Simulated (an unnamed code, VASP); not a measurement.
# Al2Cu in VASP and in the unnamed code

```xyz
6
Lattice="-2.9668 2.9668 2.3918 2.9668 -2.9668 2.3918 2.9668 2.9668 -2.3918" Properties=species:S:1:pos:R:3 pbc="T T T"
Al    3.9135    0.9467    0.0171
Al    2.0200    0.9467    2.4260
Al   -0.9467    2.0200    2.3747
Al    0.9467    2.0200   -0.0342
Cu   -0.0756   -0.0252    3.5877
Cu    0.0756    0.0252    1.1959
```

Change from the starting cell: mode 4 frozen in at -0.076 Å and mode 5 at -0.025 Å (largest displacements).

Alike in both runs: task single point; functional LDA; k mesh 10 × 10 × 10; occupations gaussian, width 0.15 eV; no spin polarisation.

```csv
,VASP,unnamed code
version,VASP 6.6.1,unnamed code
potentials or method,"VASP PAW LDA potentials, release 64 (Al, Cu)","scalar-relativistic, plane waves, PAW"
plane-wave cutoff (eV),520,520
valence electrons in the cell,34,50
```

|  | VASP | unnamed code | unnamed code less VASP |
| --- | --- | --- | --- |
| gap on the k mesh at the Fermi level (eV) | none | none | - |
| pressure (GPa) | 0.5 | 0.2 | -0.32 |
| traceless stress, the component that is largest in VASP (GPa) | 0.72 | 0.71 | -0.003 |
| rms of the force components (eV/Å) | 0.141 | 0.141 | -0.0003 |

The unnamed code warns that its potentials were made for another functional, while VASP's fit it. LDA's correlation is that of Perdew and Zunger in VASP and of Perdew and Wang (1992) in the unnamed code. Atom by atom the forces differ by 0.002 eV/Å (rms over components). A gap of «none» marks a metal or a gap that the smearing closes. VASP's potentials hold 34 valence electrons a cell and the unnamed code's 50, so a difference there can come from the potentials and not from the codes.

Cost of the runs:

|  | VASP | unnamed code |
| --- | --- | --- |
| wall time | not given | 16 s |
| run on | 1 core | 4 threads |
| processor | Intel Xeon 6975P-C (Granite Rapids) | Intel Xeon 6975P-C (Granite Rapids) |
| launch command | `mpirun -np 1 vasp_std > vasp.out` | `dft run input.yaml --threads 4 --pin off --max-ram 8192MiB --backend cpu --events-out ev --progress --plain --runs-dir out` |

Each time is that of a single run on a shared host, so it is rough. A run may also have computed things that aren't shown. The unnamed code was a development build. These times show the scale of the cost.
